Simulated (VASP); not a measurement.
# Co (Im-3m) in VASP: notebook

The runs below take Co through single point, relaxation of cell and atoms, with PBE.

All numbers are computed with VASP 6.6.1; they aren't measurements. Logs are shortened: lines on timing, memory, paths and dates and some standing lists are left out, and cuts for length are marked.

### Step 1. The cell of the first run

It takes space group Im-3m (No. 229, cubic). The conventional cell has a = 2.651 Å, b = 2.651 Å, c = 2.651 Å, α = 90.00°, β = 90.00°, γ = 90.00°. Co (site symmetry m-3m) has 14 Co at 2.30 to 2.65 Å within 3.0 Å.

### Step 2. Single point, PBE (volume scaled by 0.88)

File INCAR:

```
SYSTEM = Co
PREC     = Accurate       ! precision mode
ENCUT    = 520            ! plane-wave cutoff, eV
EDIFF    = 1E-6           ! SCF threshold, eV
ISMEAR   = -1             ! smearing method
SIGMA    = 0.1            ! smearing width, eV
LREAL    = .FALSE.        ! projectors in reciprocal space
LASPH    = .TRUE.         ! aspherical terms in the spheres
NELM     = 60             ! most SCF steps
ALGO     = Normal         ! electronic algorithm
ISIF     = 2              ! what is computed and relaxed
LWAVE    = .FALSE.        ! write WAVECAR
LCHARG   = .FALSE.        ! write CHGCAR
GGA      = PE             ! functional
NBANDS   = 10             ! bands
```

File KPOINTS:

```
regular mesh
0
G
  26 26 26
  0 0 0
```

File POSCAR:

```
Co
1.0
   -1.3252601264      1.3252601264      1.3252601264
    1.3252601264     -1.3252601264      1.3252601264
    1.3252601264      1.3252601264     -1.3252601264
Co
1
Direct
    0.0000000000      0.0000000000      0.0000000000
```

Potentials or basis: VASP PAW PBE potentials, release 64 (Co).

Started as:

```
$ cat potpaw_PBE.64/Co/POTCAR > POTCAR
$ mpirun -np 1 vasp_std > vasp.out
```

OUTCAR:

```text
SYSTEM = Co
   PREC = Accurate
   ENCUT = 520
   EDIFF = 1E-6
   ISMEAR = -1
   LREAL = .FALSE.
   LASPH = .TRUE.
   NELM = 60
   ISIF = 2
   GGA = PE

 ion  position               nearest neighbor table
   1  0.000  0.000  0.000-

  LATTYP: Found a body centered cubic cell.
 ALAT       =     2.6505202528

  Lattice vectors:

 A1 = (  -1.3252601264,   1.3252601264,   1.3252601264)
 A2 = (   1.3252601264,  -1.3252601264,   1.3252601264)
 A3 = (   1.3252601264,   1.3252601264,  -1.3252601264)

Analysis of symmetry for initial positions (statically):
=====================================================================
 Subroutine PRICEL returns:
 Original cell was already a primitive cell.

 Routine SETGRP: Setting up the symmetry group for a
 body centered cubic supercell.

 Subroutine GETGRP returns: Found 48 space group operations
 (whereof 48 operations were pure point group operations)
 out of a pool of 48 trial point group operations.

The static configuration has the point symmetry O_h .

Analysis of symmetry for dynamics (positions and initial velocities):
=====================================================================
 Subroutine PRICEL returns:
 Original cell was already a primitive cell.

 Routine SETGRP: Setting up the symmetry group for a
 body centered cubic supercell.

 Subroutine GETGRP returns: Found 48 space group operations
 (whereof 48 operations were pure point group operations)
 out of a pool of 48 trial point group operations.

The dynamic configuration has the point symmetry O_h .

 Subroutine INISYM returns: Found 48 space group operations
 (whereof 48 operations are pure point group operations),
 and found     1 'primitive' translations

----------------------------------------------------------------------------------------

                                     Primitive cell

  volume of cell :       9.3103

  direct lattice vectors                    reciprocal lattice vectors
    -1.325260126  1.325260126  1.325260126     0.000000000  0.377284421  0.377284421
     1.325260126 -1.325260126  1.325260126     0.377284421  0.000000000  0.377284421
     1.325260126  1.325260126 -1.325260126     0.377284421  0.377284421  0.000000000

  length of vectors
     2.295417872  2.295417872  2.295417872     0.533560746  0.533560746  0.533560746

  position of ions in fractional coordinates (direct lattice)
     0.000000000  0.000000000  0.000000000

  ion indices of the primitive-cell ions
   primitive index   ion index
                 1           1

----------------------------------------------------------------------------------------

 KPOINTS: regular mesh

Automatic generation of k-mesh.
 Grid dimensions read from file:
 generate k-points for:   26   26   26

 Generating k-lattice:

  Cartesian coordinates                     Fractional coordinates (reciprocal lattice)
     0.000000000  0.014510939  0.014510939     0.038461538  0.000000000  0.000000000
     0.014510939  0.000000000  0.014510939     0.000000000  0.038461538  0.000000000
     0.014510939  0.014510939  0.000000000     0.000000000  0.000000000  0.038461538

  Length of vectors
     0.020521567  0.020521567  0.020521567

  Shift w.r.t. Gamma in fractional coordinates (k-lattice)
     0.000000000  0.000000000  0.000000000

 Subroutine IBZKPT returns following result:
 ===========================================

 Found    511 irreducible k-points:

 Following reciprocal coordinates:
            Coordinates               Weight
  0.000000  0.000000  0.000000      1.000000
  0.038462  0.000000  0.000000     12.000000
  0.076923  0.000000  0.000000     12.000000
  0.115385  0.000000  0.000000     12.000000
  0.153846  0.000000  0.000000     12.000000
  0.192308  0.000000  0.000000     12.000000
[... 16 lines left out ...]
  0.346154  0.038462  0.000000     48.000000
  0.384615  0.038462  0.000000     48.000000
 [... further k-points ...]
   k-points           NKPTS =    511   k-points in BZ     NKDIM =    511   number of bands    NBANDS=     10
   number of dos      NEDOS =    301   number of ions     NIONS =      1
   total plane-waves  NPLWV =   5832
   dimension x,y,z NGX =    18 NGY =   18 NGZ =   18
   dimension x,y,z NGXF=    36 NGYF=   36 NGZF=   36
   ions per type =               1
   NGX,Y,Z   is equivalent  to a cutoff of  13.04, 13.04, 13.04 a.u.
   NGXF,Y,Z  is equivalent  to a cutoff of  26.07, 26.07, 26.07 a.u.
 SYSTEM =  Co
   PREC   = accura    normal or accurate (medium, high low for compatibility)
   ISTART =      0    job   : 0-new  1-cont  2-samecut
   ICHARG =      2    charge: 1-file 2-atom 10-const
   ISPIN  =      1    spin polarized calculation?
   LNONCOLLINEAR =      F non collinear calculations
   LSORBIT =      F    spin-orbit coupling
   LASPH  =      T    aspherical Exc in radial PAW
   ENCUT  =  520.0 eV  38.22 Ry    6.18 a.u.   4.27  4.27  4.27*2*pi/ulx,y,z
   NELM   =     60;   NELMIN=  2; NELMDL= -5     # of ELM steps
[... 26 lines left out ...]
   LHFCALC =     F    Hartree Fock is set to
   AEXX    =    0.0000 exact exchange contribution
   IVDW    =     0    specifies the selected vdW correction
   LEPSILON=     F    determine dielectric tensor
   LRPA    =     F    only Hartree local field effects (RPA)
 non-spin polarized calculation
  energy-cutoff  :      520.00
  volume of cell :        9.31
 maximum number of plane-waves:       258
 NGX is ok and might be reduce to    18
   NGX =  9   NGY =  9   NGZ =  9

 number of electron       9.0000004 magnetization

 Free energy of the ion-electron system (eV)
  ---------------------------------------------------
  ext. energy  EPLUGINS =         0.00000000
  ---------------------------------------------------
  free energy    TOTEN  =        -6.52638558 eV

  energy without entropy =       -6.42984657  energy(sigma->0) =       -6.47811608

 E-fermi :  12.5354     XC(G=0): -14.3412

 val. band max:       12.5340258148   @ k =   0.2692   0.2308   0.0385
 cond. band min:      12.5363246974   @ k =   0.3462   0.2308   0.0385
 fundamental gap:      0.0022988826
 Fermi energy:        12.5354150875

 k-point     1 :       0.0000    0.0000    0.0000
  band No.  band energies     occupation
      1       2.7788      2.00000
      2      10.3491      2.00000
      3      10.3491      2.00000
      4      10.3491      2.00000
      5      12.1915      1.93780
      6      12.1915      1.93780
      7      39.8293      0.00000
      8      39.8293      0.00000
      9      39.8293      0.00000
     10      46.4974      0.00000

 k-point     2 :       0.0385    0.0000    0.0000
  band No.  band energies     occupation
      1       2.8495      2.00000
      2      10.3276      2.00000
      3      10.3470      2.00000
      4      10.3890      2.00000
      5      12.1684      1.95034
      6      12.1932      1.93681
      7      39.4422      0.00000
      8      39.7602      0.00000
      9      39.8130      0.00000
     10      46.1682      0.00000

 k-point     3 :       0.0769    0.0000    0.0000
  band No.  band energies     occupation
      1       3.0593      2.00000
      2      10.2648      2.00000
      3      10.3378      2.00000
      4      10.5074      2.00000
      5      12.1056      1.97318
      6      12.1983      1.93358
      7      38.4142      0.00000
      8      39.5173      0.00000
      9      39.7672      0.00000
     10      45.6152      0.00000

 k-point     4 :       0.1154    0.0000    0.0000
  band No.  band energies     occupation
      1       3.4019      2.00000
      2      10.1653      2.00000
      3      10.3142      2.00000
      4      10.7001      2.00000
      5      12.0222      1.98827
      6      12.2076      1.92734
      7      36.9675      0.00000
      8      39.0355      0.00000
      9      39.7000      0.00000
     10      45.3327      0.00000
[... 222 lines left out ...]
 k-point    22 :       0.3077    0.0385    0.0000
  band No.  band energies     occupation
      1       6.5627      2.00000
      2       9.3367      2.00000
      3      10.3829      2.00000
      4      11.9980      1.99077
      5      12.3770      1.65948
      6      12.6907      0.34940
      7      26.7578      0.00000
      8      34.1583      0.00000
      9      37.5476      0.00000
     10      39.7752      0.00000

 k-point    23 :       0.3462    0.0385    0.0000
  band No.  band energies     occupation
      1       6.8898      2.00000
      2       9.2094      2.00000
      3      10.8378      2.00000
      4      12.0761      1.97995
      5      12.4251      1.50162
      6      13.0734      0.00918
      7      25.0202      0.00000
      8      33.5480      0.00000
      9      36.7253      0.00000
     10      39.6735      0.00000

 k-point    24 :       0.3846    0.0385    0.0000
  band No.  band energies     occupation
      1       7.0500      2.00000
      2       9.1084      2.00000
      3      11.4171      1.99997
      4      12.1478      1.95940
      5      12.5009      1.17088
      6      13.4198      0.00029
      7      23.4781      0.00000
      8      33.0727      0.00000
      9      36.0624      0.00000
     10      39.6083      0.00000

 [... further k-points ...]

------------------------ aborting loop because EDIFF is reached ----------------------------------------

  FORCE on cell =-STRESS in cart. coord.  units (eV):
  Direction    XX          YY          ZZ          XY          YZ          ZX
  --------------------------------------------------------------------------------------
  -------------------------------------------------------------------------------------
  Total        2.2725603      2.2725603      2.2725603      0.0000000      0.0000000      0.0000000
  in kB      391.0773028    391.0773028    391.0773028      0.0000000      0.0000000      0.0000000
  external PRESSURE =     391.0773028 kB  Pullay stress =       0.0000000 kB

 VOLUME and BASIS-vectors are now :
 -----------------------------------------------------------------------------
  energy-cutoff  :      520.00
  volume of cell :        9.31
      direct lattice vectors                 reciprocal lattice vectors
    -1.325260126  1.325260126  1.325260126     0.000000000  0.377284421  0.377284421
     1.325260126 -1.325260126  1.325260126     0.377284421  0.000000000  0.377284421
     1.325260126  1.325260126 -1.325260126     0.377284421  0.377284421  0.000000000

 POSITION                                       TOTAL-FORCE (eV/Angst)
 -----------------------------------------------------------------------------------
      0.00000      0.00000      0.00000         0.000000     -0.000000      0.000000
 -----------------------------------------------------------------------------------
    total drift:                                0.000000      0.000000      0.000000

  FREE ENERGIE OF THE ION-ELECTRON SYSTEM (eV)
  ---------------------------------------------------
  free  energy   TOTEN  =        -6.5263855835 eV

  energy  without entropy=       -6.4298465705  energy(sigma->0) =       -6.47811608
```

Wall time 41 s (1 thread of Intel Xeon 6975P-C, shared host); peak memory 0.16 GiB.

What came out:

| Property | Result |
| --- | --- |
| Free energy | -6.5264 eV |
| Pressure | 39.1 GPa |

Caveat: the cell differs from its parent crystal (volume scaled by 0.88); the run has no spin polarisation. Spin polarisation is off, so any magnetic state and its effect on volume and gap are missing.

### Step 3. Relaxation of cell and atoms, PBE

This run uses another cell than the first one, of 11.07 Å³/atom, 1.189 times its volume.

File INCAR:

```
ALGO     = Normal         # electronic algorithm
EDIFF    = 1E-7           # SCF threshold, eV
EDIFFG   = -0.01          # ionic threshold
ENCUT    = 600            # plane-wave cutoff, eV
GGA      = PE             # functional
IBRION   = 2              # ionic algorithm
ISIF     = 3              # what is computed and relaxed
ISMEAR   = -1             # smearing method
LASPH    = T              # aspherical terms in the spheres
LCHARG   = F              # write CHGCAR
LREAL    = F              # projectors in reciprocal space
LWAVE    = F              # write WAVECAR
NELM     = 80             # most SCF steps
NSW      = 80             # ionic steps
PREC     = Accurate       # precision mode
SIGMA    = 0.1            # smearing width, eV
```

File KPOINTS:

```
k-points
0
Gamma
  16 16 16
```

File POSCAR:

```
Co
1.0
   -1.4041371717      1.4041371717      1.4041371717
    1.4041371717     -1.4041371717      1.4041371717
    1.4041371717      1.4041371717     -1.4041371717
Co
1
Direct
    0.0000000000      0.0000000000      0.0000000000
```

Potentials or basis: VASP PAW PBE potentials, release 64 (Co).

Started as:

```
$ cat potpaw_PBE.64/Co/POTCAR > POTCAR
$ mpirun -np 1 vasp_std > vasp.out
```

Run time: 32 s. Hardware: 1 thread of Intel Xeon 6975P-C, shared host; peak memory 0.14 GiB.

It converged, with:

```
Free energy                            : -6.6598 eV
Relaxed volume                         : 10.54 Å³/atom
Relaxed cell                           : a = 2.393 Å, b = 2.393 Å, c = 2.393 Å, α = 109.47°, β = 109.47°, γ = 109.47°
Space group after relaxing (to 0.05 Å) : Im-3m (No. 229)
Energy gained by relaxing              : 17.9 meV/atom
Ionic steps                            : 3
Pressure after relaxing                : -0.1 GPa
```

The path:
```tsv
step	energy change (eV)	largest force (eV/Å)	pressure (GPa)	volume (Å³)
1	0.0000	0.0000	-10.24	11.07
2	0.0064	0.0000	14.66	9.98
3	-0.0179	0.0000	-0.10	10.54
```

Final structure:
```
CELL_PARAMETERS angstrom
-1.38142 1.38142 1.38142
1.38142 -1.38142 1.38142
1.38142 1.38142 -1.38142
ATOMIC_POSITIONS crystal
Co 0.00000 0.00000 0.00000
```

Levels at points of the mesh, in eV from the Fermi level:
| k point | band 3 | band 4 | band 5 | band 6 | band 7 | band 8 |
| --- | --- | --- | --- | --- | --- | --- |
| (0.00, 0.00, 0.00) | -1.83 | -1.83 | -0.28 | -0.28 | 26.08 | 26.08 |
| (0.50, 0.00, 0.00) | -0.32 | -0.08 | 0.41 | 0.90 | 7.74 | 19.18 |
| (0.50, 0.50, 0.50) | 0.62 | 0.62 | 0.62 | 10.31 | 10.31 | 10.31 |

Caveat: the run has no spin polarisation. Spin polarisation is off, so any magnetic state and its effect on volume and gap are missing.

### Step 4. Single point, PBE (volume scaled by 0.92)

File INCAR:

```
SYSTEM = Co
PREC = Accurate ; ENCUT = 520
EDIFF = 1E-6 ; ISMEAR = -1
SIGMA = 0.1 ; LREAL = .FALSE.
LASPH = .TRUE. ; NELM = 60
ALGO = Normal ; ISIF = 2
LWAVE = .FALSE. ; LCHARG = .FALSE.
GGA = PE ; NBANDS = 10
```

File KPOINTS:

```
Automatic mesh
0
G
  26 26 26
  0 0 0
```

File POSCAR:

```
Co
1.0
   -1.3450430449      1.3450430449      1.3450430449
    1.3450430449     -1.3450430449      1.3450430449
    1.3450430449      1.3450430449     -1.3450430449
Co
1
Direct
    0.0000000000      0.0000000000      0.0000000000
```

Started as:

```
$ cat potpaw_PBE.64/Co/POTCAR > POTCAR
$ mpirun -np 1 vasp_std > vasp.out
```

Run time: 42 s. Hardware: 1 thread of Intel Xeon 6975P-C, shared host; peak memory 0.16 GiB.

Results (log left out):

```yaml
Free_energy: -6.6070 eV
Pressure: 22.6 GPa
```

Levels at points of the mesh, in eV from the Fermi level:
```csv
k point,band 2,band 3,band 4,band 5,band 6,band 7,band 8,band 9
"(0.00, 0.00, 0.00)",-2.05,-2.05,-2.05,-0.32,-0.32,26.86,26.86,26.86
"(0.50, 0.00, 0.00)",-3.32,-0.35,-0.08,0.36,1.01,8.48,19.87,22.40
"(0.50, 0.50, 0.50)",-4.84,0.71,0.71,0.71,10.88,10.88,10.88,17.36
```

Caveat: the cell differs from its parent crystal (volume scaled by 0.92); the run has no spin polarisation. Spin polarisation is off, so any magnetic state and its effect on volume and gap are missing.

### Step 5. Single point, PBE (volume scaled by 0.96)

File INCAR:

```
SYSTEM = Co
PREC     = Accurate       ! precision mode
ENCUT    = 520            ! plane-wave cutoff, eV
EDIFF    = 1E-7           ! SCF threshold, eV
ISMEAR   = -1             ! smearing method
SIGMA    = 0.1            ! smearing width, eV
LREAL    = .FALSE.        ! projectors in reciprocal space
LASPH    = .TRUE.         ! aspherical terms in the spheres
NELM     = 100            ! most SCF steps
ALGO     = Normal         ! electronic algorithm
ISIF     = 2              ! what is computed and relaxed
LWAVE    = .FALSE.        ! write WAVECAR
LCHARG   = .FALSE.        ! write CHGCAR
GGA      = PE             ! functional
NBANDS   = 10             ! bands
```

KPOINTS is that of step 4.

File POSCAR:

```
Co
1.0
   -1.3642605419      1.3642605419      1.3642605419
    1.3642605419     -1.3642605419      1.3642605419
    1.3642605419      1.3642605419     -1.3642605419
Co
1
Direct
    0.0000000000      0.0000000000      0.0000000000
```

Started as:

```
$ cat potpaw_PBE.64/Co/POTCAR > POTCAR
$ mpirun -np 1 vasp_std > vasp.out
```

Run time: 52 s. Hardware: 1 thread of Intel Xeon 6975P-C, shared host; peak memory 0.17 GiB.

It converged, with:

- Free energy: -6.6487 eV
- Pressure: 9.5 GPa

Levels at points of the mesh, in eV from the Fermi level:
| k point | band 1 | band 2 | band 3 | band 4 | band 5 | band 6 | band 7 | band 8 | band 9 | band 10 |
| --- | --- | --- | --- | --- | --- | --- | --- | --- | --- | --- |
| (0.00, 0.00, 0.00) | -9.17 | -1.93 | -1.93 | -1.93 | -0.30 | -0.30 | 26.45 | 26.45 | 26.45 | 32.39 |
| (0.50, 0.00, 0.00) | -4.87 | -3.12 | -0.33 | -0.08 | 0.38 | 0.95 | 8.08 | 19.50 | 21.69 | 25.22 |
| (0.50, 0.50, 0.50) | -4.55 | -4.55 | 0.66 | 0.66 | 0.66 | 10.57 | 10.57 | 10.57 | 16.88 | 16.88 |

Caveat: the cell differs from its parent crystal (volume scaled by 0.96); the run has no spin polarisation.

### Step 6. Single point, PBE

This run uses another cell than the first one, of 10.58 Å³/atom, 1.136 times its volume.

File INCAR:

```
SYSTEM = Co
ALGO = Normal ; EDIFF = 1E-7
ENCUT = 520 ; GGA = PE
ISIF = 2 ; ISMEAR = -1
LASPH = .True. ; LCHARG = .False.
LREAL = .False. ; LWAVE = .False.
NBANDS = 10 ; NELM = 100
PREC = Accurate ; SIGMA = 0.1
```

File KPOINTS:

```
k-points
0
Gamma
  26 26 26
  0 0 0
```

File POSCAR:

```
Co
1.0
   -1.3829513651      1.3829513651      1.3829513651
    1.3829513651     -1.3829513651      1.3829513651
    1.3829513651      1.3829513651     -1.3829513651
Co
1
Direct
    0.0000000000      0.0000000000      0.0000000000
```

Potentials or basis: VASP PAW PBE potentials, release 64 (Co).

Started as:

```
$ cat potpaw_PBE.64/Co/POTCAR > POTCAR
$ mpirun -np 1 vasp_std > vasp.out
```

It took 47 s on 1 thread of Intel Xeon 6975P-C, shared host; peak memory 0.17 GiB.

Results (log left out):

```
Free energy : -6.6597 eV
Pressure    : -0.8 GPa
```

Levels at points of the mesh, in eV from the Fermi level:
```tsv
k point	band 3	band 4	band 5	band 6	band 7	band 8
(0.00, 0.00, 0.00)	-1.82	-1.82	-0.28	-0.28	26.05	26.05
(0.50, 0.00, 0.00)	-0.32	-0.08	0.41	0.89	7.71	19.15
(0.50, 0.50, 0.50)	0.62	0.62	0.62	10.28	10.28	10.28
```

Caveat: the run has no spin polarisation. Spin polarisation is off, so any magnetic state and its effect on volume and gap are missing.

### Step 7. Summary

| task | cell | k mesh | cutoff (eV) | gap on the mesh (eV) | pressure (GPa) |
| --- | --- | --- | --- | --- | --- |
| single point | a = 2.295 Å, angles 109.5°, 1 atom | 26 × 26 × 26 | 520 | none | 39.1 |
| relaxation of cell and atoms | relaxed from a = 2.432 Å, angles 109.5°, 1 atom | 16 × 16 × 16 | 600 | none | -0.1 |
| single point | a = 2.330 Å, angles 109.5°, 1 atom | 26 × 26 × 26 | 520 | none | 22.6 |
| single point | a = 2.363 Å, angles 109.5°, 1 atom | 26 × 26 × 26 | 520 | none | 9.5 |
| single point | a = 2.395 Å, angles 109.5°, 1 atom | 26 × 26 × 26 | 520 | none | -0.8 |

Alike in all rows: level PBE; potentials or basis VASP PAW PBE potentials, release 64 (Co); no spin polarisation; smearing fermi-dirac 0.1 eV.

Caveats: the run has no spin polarisation.

Absolute energies hang on the potentials; compare differences alone.
